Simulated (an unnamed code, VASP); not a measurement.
**Two plane-wave programs on MgGaC4N4**

```
Mg Ga C N
1.0
     6.04354    0.00000    0.00000
     0.00000    6.04354    0.00000
     0.00000    0.00000    6.04354
Mg Ga C N
1 1 4 4
Direct
  0.00000 0.00000 0.00000
  0.50000 0.50000 0.50000
  0.20720 0.20720 0.20720
  0.20720 0.79280 0.79280
  0.79280 0.20720 0.79280
  0.79280 0.79280 0.20720
  0.31976 0.31976 0.31976
  0.31976 0.68024 0.68024
  0.68024 0.31976 0.68024
  0.68024 0.68024 0.31976
```

Alike in both runs: functional PBE; k mesh 6 × 6 × 6; occupations gaussian, width 0.1 eV; no spin polarisation.

The unnamed code relaxed the structure, and its values are those at the end. VASP's run is a single point on that final structure, the one shown.

|  | VASP | unnamed code |
| --- | --- | --- |
| version | VASP 6.6.1 | unnamed code |
| potentials or method | VASP PAW PBE potentials, release 64 (Mg_sv, Ga_d, C_h, N_h) | scalar-relativistic, plane waves, PAW |
| plane-wave cutoff (eV) | 1330 | 420 |
| valence electrons in the cell | 59 | 59 |

|  | VASP | unnamed code | unnamed code less VASP |
| --- | --- | --- | --- |
| gap on the k mesh at the Fermi level (eV) | none | none | - |
| pressure (GPa) | -0.1 | 0.0 | +0.09 |
| rms of the force components (eV/Å) | 0.012 | 0.000 | -0.0112 |

A gap of «none» marks a metal or a gap that the smearing closes. The functional is the same, so the differences come from potentials, cutoffs and numerics.

Cost of the runs:

|  | unnamed code | VASP |
| --- | --- | --- |
| wall time | 23 s | not given |
| run on | 1 thread | 1 core |
| processor | AMD EPYC 9R45 (Zen 5) | Intel Xeon Platinum 8488C (Sapphire Rapids) |
| launch command | `dft run input.yaml --threads 1 --pin off --max-ram 2560MiB --backend cpu --events-out ev --progress --plain --runs-dir out` | `mpirun -np 1 vasp_std > vasp.out` |

Each run was timed once on a shared host, so it is rough. The unnamed code's time covers its whole relaxation, of 4 steps. The unnamed code was a development build. These times show the scale of the cost.
